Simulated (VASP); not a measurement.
Runs of VASP 6.6.1 on Ba. The structure is that of space group Im-3m (No. 229), or close to it. The cells are those of the table. 

```tsv
task	cell	cutoff (eV)	gap on the mesh (eV)	pressure (GPa)
single point	a = 4.475 Å, angles 109.5°, 1 atom	520	none	(a)
single point	a = 4.389 Å, angles 109.5°, 1 atom	520	none	0.1
single point	a = 4.432 Å, angles 109.5°, 1 atom	520	none	-0.2
relaxation of cell and atoms	relaxed from a = 4.341 Å, angles 109.5°, 1 atom	600	none	0.0
single point	a = 4.299 Å, angles 109.5°, 1 atom	520	none	0.6
single point	a = 4.345 Å, angles 109.5°, 1 atom	520	none	(b)
```

Alike in all rows: level r2SCAN; potentials or basis VASP PAW PBE potentials, release 64 (Ba_sv); no spin polarisation; k mesh 12 × 12 × 12; smearing gaussian 0.1 eV.

Problem. Estimate the missing entries.

Solution. (a) -0.4; (b) 0.3.

Caveats: the PAW data sets were made with another functional, which shifts forces and pressure a little; spin-orbit coupling is left out, which moves the levels of the heavy elements.

A k mesh can miss the band edges, and the runs leave out spin-orbit coupling on Ba.

A gap of «none» marks levels without a gap at the run's occupations.

Wall time of the runs: r2SCAN single point (5 runs), 49 to 82 s each; r2SCAN cell relaxation, 4.4 min. They ran on one MPI rank of Intel Xeon 6975P-C (Granite Rapids). Launch command: `mpirun -np 1 vasp_std > vasp.out`. The times give a sense of scale, and aren't a controlled comparison. The hosts were shared, so the times are rough.
